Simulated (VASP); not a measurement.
# SiO2 (P1) in VASP: single point with r2SCAN

Aim: the single point of SiO2 with r2SCAN.

Program: VASP 6.6.1. These are calculated values, not measurements. Logs are shortened: lines on timing, memory, paths and dates and some standing lists are left out, and cuts for length are marked.

## 1. The cell of the first run

The typed cell holds 24 atoms: a = 4.185 Å, b = 8.370 Å, c = 5.338 Å, α = 90.00°, β = 90.00°, γ = 90.00°.

## 2. Single point, r2SCAN

File POSCAR:

```
SiO2
1.0
    4.1851894793      0.0000000000      0.0000000000
    0.0000000000      8.3703789585      0.0000000000
    0.0000000000      0.0000000000      5.3376791313
Si O
8 16
Direct
    0.0049918887     -0.0029015413     -0.0096849209
    0.4962759775      0.2487945899      0.2507022185
    0.0123862970      0.0060690203      0.4887607396
    0.4957983409      0.2541513366      0.7463238052
   -0.0019839006      0.4999329207      0.0131242434
    0.5001656461      0.7567591660      0.2612839711
   -0.0056604367      0.4960596194      0.5061503199
    0.4983172232      0.7481995775      0.7493556472
    0.3077308701      0.1472463799     -0.0131883162
    0.1876366659      0.3994502539      0.2686218045
    0.6620983384      0.3493353186      0.0102520213
    0.8072509063      0.0998871143      0.2337933715
    0.3374889015      0.1518763973      0.4825231972
    0.1914890602      0.3971814199      0.7717234211
    0.6890834965      0.3526318240      0.5151014013
    0.8115728133      0.0988514384      0.7236300469
    0.3215345462      0.6473084465      0.0154207471
    0.1688227029      0.8954929086      0.2405626057
    0.6839451390      0.8523458777     -0.0115426571
    0.8306546256      0.5967747727      0.2595942854
    0.3156225080      0.6513589202      0.5101224583
    0.1766223498      0.8997119530      0.7372923518
    0.6818573004      0.8495544868      0.4934624085
    0.8260796834      0.5985909389      0.7520704975
```

File INCAR.step1:

```
SYSTEM = SiO2
PREC     = Accurate       ! precision mode
ENCUT    = 520            ! plane-wave cutoff, eV
ISMEAR   = -1             ! smearing method
SIGMA    = 0.112          ! smearing width, eV
LREAL    = Auto         
LASPH    = .TRUE.         ! aspherical terms in the spheres
NELM     = 100            ! most SCF steps
NBANDS   = 82             ! bands
GGA      = PE             ! functional
ALGO     = Normal         ! electronic algorithm
EDIFF    = 1E-4           ! SCF threshold, eV
LWAVE    = .TRUE.         ! write WAVECAR
LCHARG   = .FALSE.        ! write CHGCAR
```

File INCAR.step2:

```
SYSTEM = SiO2
PREC     = Accurate       ! precision mode
ENCUT    = 520            ! plane-wave cutoff, eV
EDIFF    = 1E-6           ! SCF threshold, eV
ISMEAR   = -1             ! smearing method
SIGMA    = 0.112          ! smearing width, eV
LREAL    = Auto         
LASPH    = .TRUE.         ! aspherical terms in the spheres
NELM     = 100            ! most SCF steps
ALGO     = Normal         ! electronic algorithm
ISIF     = 2              ! what is computed and relaxed
LWAVE    = .FALSE.        ! write WAVECAR
LCHARG   = .TRUE.         ! write CHGCAR
METAGGA  = R2SCAN         ! meta-GGA
LMIXTAU  = .TRUE.       
LELF     = .TRUE.         ! ELF
LVHAR    = .TRUE.       
NBANDS   = 82             ! bands
ISTART   = 1
```

File KPOINTS:

```
regular mesh
0
G
  4 2 2
  0 0 0
```

Potentials or basis: VASP PAW PBE potentials, release 64 (Si, O).

Started as:

```sh
$ cat potpaw_PBE.64/Si/POTCAR potpaw_PBE.64/O/POTCAR > POTCAR
$ cp INCAR.step1 INCAR
$ mpirun -np 1 vasp_std > vasp.out
$ cp INCAR.step2 INCAR
$ mpirun -np 1 vasp_std > vasp.out
```

OUTCAR:

```text
SYSTEM = SiO2
   PREC = Accurate
   ENCUT = 520
   EDIFF = 1E-6
   ISMEAR = -1
   LREAL = Auto
   LASPH = .TRUE.
   NELM = 100
   ISIF = 2
   METAGGA = R2SCAN
   ISTART = 1

 ion  position               nearest neighbor table
   1  0.005  0.997  0.990-  18 1.73  22 1.73  12 1.76   9 1.78  19 1.81  16 1.85   3 2.66   3 2.68

   2  0.496  0.249  0.251-  13 1.62  11 1.68  12 1.80  10 1.81   9 1.82  15 1.84   4 2.65   4 2.69
                             3 3.14
   3  0.012  0.006  0.489-  16 1.70  22 1.74  18 1.74  12 1.79  13 1.83  23 1.91   1 2.66   1 2.68
                             2 3.14
   4  0.496  0.254  0.746-  15 1.69   9 1.75  14 1.75  11 1.76  13 1.78  16 1.86   2 2.65   2 2.69

   5  0.998  0.500  0.013-  20 1.70  14 1.75  24 1.77  10 1.79  17 1.83  11 1.89   7 2.63   7 2.71

   6  0.500  0.757  0.261-  23 1.65  17 1.77  21 1.77  18 1.81  19 1.83  20 1.93   8 2.61   8 2.73

   7  0.994  0.496  0.506-  20 1.71  10 1.71  24 1.72  15 1.75  14 1.84  21 1.87   5 2.63   5 2.71

   8  0.498  0.748  0.749-  21 1.69  19 1.73  23 1.78  17 1.81  22 1.85  24 1.86   6 2.61   6 2.73

   9  0.308  0.147  0.987-   4 1.75   1 1.78   2 1.82
  10  0.188  0.399  0.269-   7 1.71   5 1.79   2 1.81
  11  0.662  0.349  0.010-   2 1.68   4 1.76   5 1.89
  12  0.807  0.100  0.234-   1 1.76   3 1.79   2 1.80
  13  0.337  0.152  0.483-   2 1.62   4 1.78   3 1.83
  14  0.191  0.397  0.772-   5 1.75   4 1.75   7 1.84
[... 8 lines left out ...]
  23  0.682  0.850  0.493-   6 1.65   8 1.78   3 1.91
  24  0.826  0.599  0.752-   7 1.72   5 1.77   8 1.86

  LATTYP: Found a simple orthorhombic cell.
 ALAT       =     4.1851894793
 B/A-ratio  =     1.2753733511
 C/A-ratio  =     2.0000000000

  Lattice vectors:

 A1 = (  -4.1851894793,   0.0000000000,   0.0000000000)
 A2 = (   0.0000000000,   0.0000000000,   5.3376791313)
 A3 = (   0.0000000000,   8.3703789585,   0.0000000000)

Analysis of symmetry for initial positions (statically):
=====================================================================
 Subroutine PRICEL returns:
 Original cell was already a primitive cell.

 Routine SETGRP: Setting up the symmetry group for a
 simple orthorhombic supercell.

 Subroutine GETGRP returns: Found  1 space group operations
 (whereof  1 operations were pure point group operations)
 out of a pool of  8 trial point group operations.

The static configuration has the point symmetry C_1 .

Analysis of symmetry for dynamics (positions and initial velocities):
=====================================================================
 Subroutine PRICEL returns:
 Original cell was already a primitive cell.

 Routine SETGRP: Setting up the symmetry group for a
 simple orthorhombic supercell.

 Subroutine GETGRP returns: Found  1 space group operations
 (whereof  1 operations were pure point group operations)
 out of a pool of  8 trial point group operations.

The dynamic configuration has the point symmetry C_1 .

 Subroutine INISYM returns: Found  1 space group operations
 (whereof  1 operations are pure point group operations),
 and found     1 'primitive' translations

----------------------------------------------------------------------------------------

                                     Primitive cell

  volume of cell :     186.9876

  direct lattice vectors                    reciprocal lattice vectors
     4.185189479  0.000000000  0.000000000     0.238937808  0.000000000  0.000000000
     0.000000000  8.370378958  0.000000000     0.000000000  0.119468904  0.000000000
     0.000000000  0.000000000  5.337679131     0.000000000  0.000000000  0.187347342

  length of vectors
     4.185189479  8.370378958  5.337679131     0.238937808  0.119468904  0.187347342

  position of ions in fractional coordinates (direct lattice)
     0.004991889  0.997098459  0.990315079
     0.496275977  0.248794590  0.250702219
     0.012386297  0.006069020  0.488760740
     0.495798341  0.254151337  0.746323805
     0.998016099  0.499932921  0.013124243
     0.500165646  0.756759166  0.261283971
[... 16 lines left out ...]
     0.681857300  0.849554487  0.493462409
     0.826079683  0.598590939  0.752070498

  ion indices of the primitive-cell ions
   primitive index   ion index
                 1           1
                 2           2
                 3           3
                 4           4
                 5           5
                 6           6
[... 16 lines left out ...]
                23          23
                24          24

----------------------------------------------------------------------------------------

 KPOINTS: regular mesh

Automatic generation of k-mesh.
 Grid dimensions read from file:
 generate k-points for:    4    2    2

 Generating k-lattice:

  Cartesian coordinates                     Fractional coordinates (reciprocal lattice)
     0.059734452  0.000000000  0.000000000     0.250000000  0.000000000  0.000000000
     0.000000000  0.059734452  0.000000000     0.000000000  0.500000000  0.000000000
     0.000000000  0.000000000  0.093673671     0.000000000  0.000000000  0.500000000

  Length of vectors
     0.059734452  0.059734452  0.093673671

  Shift w.r.t. Gamma in fractional coordinates (k-lattice)
     0.000000000  0.000000000  0.000000000

 Subroutine IBZKPT returns following result:
 ===========================================

 Found     12 irreducible k-points:

 Following reciprocal coordinates:
            Coordinates               Weight
  0.000000  0.000000  0.000000      1.000000
  0.250000  0.000000  0.000000      2.000000
  0.500000  0.000000  0.000000      1.000000
  0.000000  0.500000  0.000000      1.000000
  0.250000  0.500000  0.000000      2.000000
  0.500000  0.500000  0.000000      1.000000
  0.000000  0.000000  0.500000      1.000000
  0.250000  0.000000  0.500000      2.000000
  0.500000  0.000000  0.500000      1.000000
  0.000000  0.500000  0.500000      1.000000
  0.250000  0.500000  0.500000      2.000000
  0.500000  0.500000  0.500000      1.000000
   k-points           NKPTS =     12   k-points in BZ     NKDIM =     12   number of bands    NBANDS=     82
   number of dos      NEDOS =    301   number of ions     NIONS =     24
   total plane-waves  NPLWV =  81920
   dimension x,y,z NGX =    32 NGY =   64 NGZ =   40
   dimension x,y,z NGXF=    64 NGYF=  128 NGZF=   80
   ions per type =               8  16
   NGX,Y,Z   is equivalent  to a cutoff of  12.71, 12.71, 12.46 a.u.
   NGXF,Y,Z  is equivalent  to a cutoff of  25.42, 25.42, 24.92 a.u.
 SYSTEM =  SiO2
   PREC   = accura    normal or accurate (medium, high low for compatibility)
   ISTART =      1    job   : 0-new  1-cont  2-samecut
   ICHARG =      0    charge: 1-file 2-atom 10-const
   ISPIN  =      1    spin polarized calculation?
   LNONCOLLINEAR =      F non collinear calculations
   LSORBIT =      F    spin-orbit coupling
   LASPH  =      T    aspherical Exc in radial PAW
   ENCUT  =  520.0 eV  38.22 Ry    6.18 a.u.   7.78 15.56  9.92*2*pi/ulx,y,z
   NELM   =    100;   NELMIN=  2; NELMDL=  0     # of ELM steps
   EDIFF  = 0.1E-05   stopping-criterion for ELM
   LREAL  =      T    real-space projection
   EDIFFG = 0.1E-04   stopping-criterion for IOM
   NSW    =      0    number of steps for IOM
   IBRION =     -1    ionic relax: 0-MD 1-quasi-New 2-CG
   NFREE  =      0    steps in history (QN), initial steepest desc. (CG)
   ISIF   =      2    stress and relaxation
   ISYM   =      2    0-nonsym 1-usesym 2-fastsym
   POTIM  = 0.5000    time-step for ionic-motion
   TEBEG  =    0.0;   TEEND  =   0.0 temperature during run
   PSTRESS=    0.0 pullay stress
   NELECT =     128.0000    total number of electrons
   NUPDOWN=      -1.0000    fix difference up-down
   EMIN   =  10.00;   EMAX   =-10.00  energy-range for DOS
   EFERMI =   0.00;   METHOD = LEGACY
   ISMEAR =    -1;   SIGMA  =   0.11  broadening in eV -4-tet -1-fermi 0-gaus
   EFERMI_NEDOS =   21; number of points for ismear=-14 and -15
   IALGO  =     38    algorithm
   IMIX   =      4    mixing-type and parameters
     AMIX     =   0.40;   BMIX     =  1.00
     AMIX_MAG =   1.60;   BMIX_MAG =  1.00
  volume/ion in A,a.u.               =       7.79        52.58
  Fermi-wavevector in a.u.,A,eV,Ry     =   1.442804  2.726504 28.323011  2.081683
  Thomas-Fermi vector in A             =   2.561283
   LORBIT       =      0    0 simple, 1 ext, 2 COOP (PROOUT), +10 PAW based schemes
   METAGGA = R2SCAN    functional components
   LHFCALC =     F    Hartree Fock is set to
   AEXX    =    0.0000 exact exchange contribution
   IVDW    =     0    specifies the selected vdW correction
   LEPSILON=     F    determine dielectric tensor
   LRPA    =     F    only Hartree local field effects (RPA)
 non-spin polarized calculation
  energy-cutoff  :      520.00
  volume of cell :      186.99
 maximum number of plane-waves:      5056
 NGX is ok and might be reduce to    32
   NGX = 15   NGY = 31   NGZ = 19

 number of electron     127.9999996 magnetization

 Free energy of the ion-electron system (eV)
  ---------------------------------------------------
  ext. energy  EPLUGINS =         0.00000000
  ---------------------------------------------------
  free energy    TOTEN  =      -233.65101955 eV

  energy without entropy =     -233.65101955  energy(sigma->0) =     -233.65101955

 E-fermi :  10.1738     XC(G=0): -12.8570

 val. band max:        7.7349054266   @ k =   0.0000   0.0000   0.0000
 cond. band min:      14.2650038943   @ k =   0.0000   0.0000   0.0000
 fundamental gap:      6.5300984677
 Fermi energy:        10.1737507024

 k-point     1 :       0.0000    0.0000    0.0000
  band No.  band energies     occupation
      1     -15.8358      2.00000
      2     -14.6757      2.00000
      3     -14.5402      2.00000
      4     -13.3245      2.00000
      5     -13.1756      2.00000
      6     -12.8844      2.00000
[... 68 lines left out ...]
     75      17.8807      0.00000
     76      18.0619      0.00000

 k-point     2 :       0.2500    0.0000    0.0000
  band No.  band energies     occupation
      1     -15.5175      2.00000
      2     -14.4720      2.00000
      3     -14.3497      2.00000
      4     -13.3771      2.00000
      5     -13.1782      2.00000
      6     -13.0302      2.00000
[... 782 lines left out ...]
 k-point    12 :       0.5000    0.5000    0.5000
  band No.  band energies     occupation
      1     -14.2735      2.00000
      2     -13.9025      2.00000
      3     -13.8677      2.00000
      4     -13.7623      2.00000
      5     -13.7495      2.00000
      6     -13.6133      2.00000
[... 68 lines left out ...]
     75      19.9143      0.00000
     76      19.9806      0.00000
 [bands above 76 left out]

------------------------ aborting loop because EDIFF is reached ----------------------------------------

  FORCE on cell =-STRESS in cart. coord.  units (eV):
  Direction    XX          YY          ZZ          XY          YZ          ZX
  --------------------------------------------------------------------------------------
  -------------------------------------------------------------------------------------
  Total        8.2213304      3.7038465      4.5037765      0.2825550      0.0607071     -0.6883914
  in kB       70.4433458     31.7359028     38.5899937      2.4210343      0.5201605     -5.8983874
  external PRESSURE =      46.9230808 kB  Pullay stress =       0.0000000 kB

 VOLUME and BASIS-vectors are now :
 -----------------------------------------------------------------------------
  energy-cutoff  :      520.00
  volume of cell :      186.99
      direct lattice vectors                 reciprocal lattice vectors
     4.185189479  0.000000000  0.000000000     0.238937808  0.000000000  0.000000000
     0.000000000  8.370378958  0.000000000     0.000000000  0.119468904  0.000000000
     0.000000000  0.000000000  5.337679131     0.000000000  0.000000000  0.187347342

 POSITION                                       TOTAL-FORCE (eV/Angst)
 -----------------------------------------------------------------------------------
      0.02089      8.34609      5.28598        -1.189981      0.866495     -1.118401
      2.07701      2.08251      1.33817         0.804954      0.790932     -1.659745
      0.05184      0.05080      2.60885        -1.176718     -0.359700     -0.249981
      2.07501      2.12734      3.98364         0.385982     -0.858260      1.200591
      4.17689      4.18463      0.07005         0.623959     -0.136253     -0.543333
      2.09329      6.33436      1.39465        -0.505681     -1.610945     -2.200229
[... 16 lines left out ...]
      2.85370      7.11109      2.63394         0.707764      0.741158      0.785967
      3.45730      5.01043      4.01431        -0.997020      0.435173      0.941624
 -----------------------------------------------------------------------------------
    total drift:                                0.005518     -0.019449     -0.013482

  FREE ENERGIE OF THE ION-ELECTRON SYSTEM (eV)
  ---------------------------------------------------
  free  energy   TOTEN  =      -233.6510195549 eV

  energy  without entropy=     -233.6510195548  energy(sigma->0) =     -233.65101955
```

Run time: 17 min. Hardware: 1 thread of Intel Xeon 8259CL, shared host; peak memory 0.34 GiB.

What came out:

| Property | Result |
| --- | --- |
| Free energy | -233.6510 eV |
| Pressure | 4.7 GPa |
| Largest force | 4.113 eV/Å |
| Band gap on the k mesh | 6.53 eV |

Forces in eV/Å, atoms in the order of the input:
```
Si  -1.190  0.866 -1.118
Si   0.805  0.791 -1.660
Si  -1.177 -0.360 -0.250
Si   0.386 -0.858  1.201
Si   0.624 -0.136 -0.543
Si  -0.506 -1.611 -2.200
Si   0.869  0.363  1.260
Si   0.271 -0.027  0.874
O   -0.078 -0.350  0.736
O    0.240 -0.814 -1.090
O    2.432  0.947 -0.688
O    0.823 -0.080  0.689
O   -3.016 -1.811  2.131
O   -0.843  0.401 -1.731
O    0.150  0.124 -1.456
O    0.080  0.634  1.998
O    0.045  0.486 -0.946
O    1.399  0.315  0.635
O   -0.106 -0.279  0.988
O   -1.915  1.252 -0.282
O   -0.208 -0.669 -0.644
O    1.204 -0.363  0.370
O    0.708  0.741  0.786
O   -0.997  0.435  0.942
```

Levels at points of the mesh, in eV from the valence-band top:
| k point | band 60 | band 61 | band 62 | band 63 | band 64 | band 65 | band 66 | band 67 | band 68 | band 69 |
| --- | --- | --- | --- | --- | --- | --- | --- | --- | --- | --- |
| (0.00, 0.00, 0.00) | -0.98 | -0.91 | -0.84 | -0.69 | 0.00 | 6.53 | 7.57 | 8.41 | 8.51 | 9.31 |
| (0.50, 0.00, 0.00) | -1.66 | -1.48 | -1.45 | -1.19 | -1.11 | 8.06 | 8.17 | 8.34 | 8.39 | 8.74 |
| (0.00, 0.50, 0.00) | -1.83 | -0.90 | -0.81 | -0.37 | -0.29 | 7.27 | 7.41 | 7.99 | 8.14 | 9.24 |
| (0.50, 0.50, 0.00) | -1.57 | -1.51 | -1.44 | -1.38 | -1.30 | 8.14 | 8.28 | 8.35 | 8.51 | 8.67 |
| (0.00, 0.00, 0.50) | -1.31 | -1.24 | -1.12 | -0.78 | -0.68 | 8.52 | 8.59 | 9.80 | 9.89 | 10.05 |
| (0.50, 0.00, 0.50) | -1.59 | -1.56 | -1.45 | -1.38 | -1.34 | 8.94 | 9.06 | 9.22 | 9.29 | 9.96 |
| (0.00, 0.50, 0.50) | -1.46 | -0.94 | -0.79 | -0.74 | -0.73 | 8.72 | 8.85 | 8.99 | 9.12 | 10.61 |
| (0.50, 0.50, 0.50) | -1.44 | -1.44 | -1.35 | -1.30 | -1.26 | 9.06 | 9.14 | 9.30 | 9.38 | 9.62 |

Caveat: the k points lie up to 0.59 Å⁻¹ apart; the PAW data sets were made with another functional, which shifts forces and pressure a little. r2SCAN opens gaps a little over a GGA but as a rule still falls short of measured ones.
